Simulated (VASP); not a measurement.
Input of a VASP 6.6.1 run:

Contents of INCAR:

```
SYSTEM = GaP
PREC = Accurate
ENCUT = 500
EDIFF = 1E-6
ISMEAR = -1
SIGMA = 0.05
LREAL = .FALSE.
LASPH = .TRUE.
NELM = 120
ALGO = Normal
ISIF = 2
LWAVE = .FALSE.
LCHARG = .FALSE.
GGA = PE
NBANDS = 16
GGA_COMPAT = .FALSE.
```

The input KPOINTS:

```
regular mesh
0
G
  6 6 6
  0 0 0
```

File POSCAR:

```
GaP
1.0
    0.0090841667      2.7252500000      2.7252500000
    2.7252500000      0.0090841667      2.7252500000
    2.7343341667      2.7343341667      0.0000000000
Ga P
1 1
Direct
    0.0000000000      0.0000000000      0.0000000000
    0.2500000000      0.2500000000      0.2500000000
```

Potentials or basis: VASP PAW PBE potentials, release 64 (Ga_d, P).

Command:

```sh
$ cat potpaw_PBE.64/Ga_d/POTCAR potpaw_PBE.64/P/POTCAR > POTCAR
$ mpirun -np 1 vasp_std > vasp.out
```

Estimate the largest force.

0.051 eV/Å.

Estimate the pressure.

2.4 GPa.

Stress tensor (GPa, compression positive):
```
 2.45 -0.60  0.00
-0.60  2.45  0.00
 0.00  0.00  2.44
```

Cost: the PBE single point behind this (2 atoms in its input) took 59 s of wall time on one MPI rank of AMD EPYC 7R13. The host was shared, so the time is rough.
